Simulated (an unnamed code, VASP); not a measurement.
Ni in VASP and in the unnamed code

The input INCAR:

```
SYSTEM = Ni
PREC = Accurate ; ENCUT = 520
EDIFF = 1E-6 ; ISMEAR = -1
SIGMA = 0.1 ; LREAL = .False.
LASPH = .True. ; NELM = 200
ALGO = Normal ; ISIF = 2
LWAVE = .False. ; LCHARG = .True.
ISPIN = 2 ; MAGMOM = 0.88 0.88 0.88 0.88
LORBIT = 11 ; LMAXMIX = 4
GGA = PE ; LELF = .True.
LVHAR = .True. ; NBANDS = 32
GGA_COMPAT = .False. ; NELMDL = -8
```

The input KPOINTS:

```
regular mesh
0
Gamma
  8 8 1
  0 0 0
```

File POSCAR:

```
Ni
1.0
    2.4890160000      0.0000000000      0.0000000000
   -1.2445080000      2.1555510000      0.0000000000
    0.0000000000      0.0000000000     19.0968190000
Ni
4
Direct
    0.0000000000      0.0000000000      0.3414020000
    0.3333330000      0.6666670000      0.4479500000
    0.6666670000      0.3333330000      0.5532630000
    0.0000000000      0.0000000000      0.6590170000
```

Input for the unnamed code:

```yaml
crystal:
  lattice:
    - [2.489016, 0.0, 0.0]
    - [-1.244508, 2.155551, 0.0]
    - [0.0, 0.0, 19.096819]
  atoms:
    - { symbol: Ni, position: [0.0, 0.0, 0.341402] }
    - { symbol: Ni, position: [0.333333, 0.666667, 0.44795] }
    - { symbol: Ni, position: [0.666667, 0.333333, 0.553263] }
    - { symbol: Ni, position: [0.0, 0.0, 0.659017] }
kpoints:
  mp_grid: { grid: [8, 8, 1] }
hamiltonian:
  xc: pbe
  pseudopotentials: { kind: paw }
magnetization:
  spin_polarized: true
  initial_magnetization: 2.5
scf:
  occupations: { method: fermi_dirac }
  lower_state_search: "off"
  mixing: { preconditioner: ldos }
basis:
  ecutwfc: 450.0
```

Alike in both runs: task single point; functional PBE; k mesh 8 × 8 × 1; collinear spin.

|  | VASP | unnamed code |
| --- | --- | --- |
| version | VASP 6.6.1 | unnamed-code development build |
| potentials or method | VASP PAW PBE potentials, release 64 (Ni), cutoff 520 eV | PAW hard, scalar-relativistic |
| occupations | fermi-dirac, width 0.1 eV | fermi-dirac |

|  | VASP | unnamed code | unnamed code less VASP |
| --- | --- | --- | --- |
| net moment per atom (μB) | 0.72 | 0.72 | +0.004 |
| size of the moment on the site where the two differ most (μB) | 0.72 | 0.80 | +0.081 |

Site moments also hang on the region over which each program counts them.

The k mesh is coarse, so the values compare programs but aren't converged.
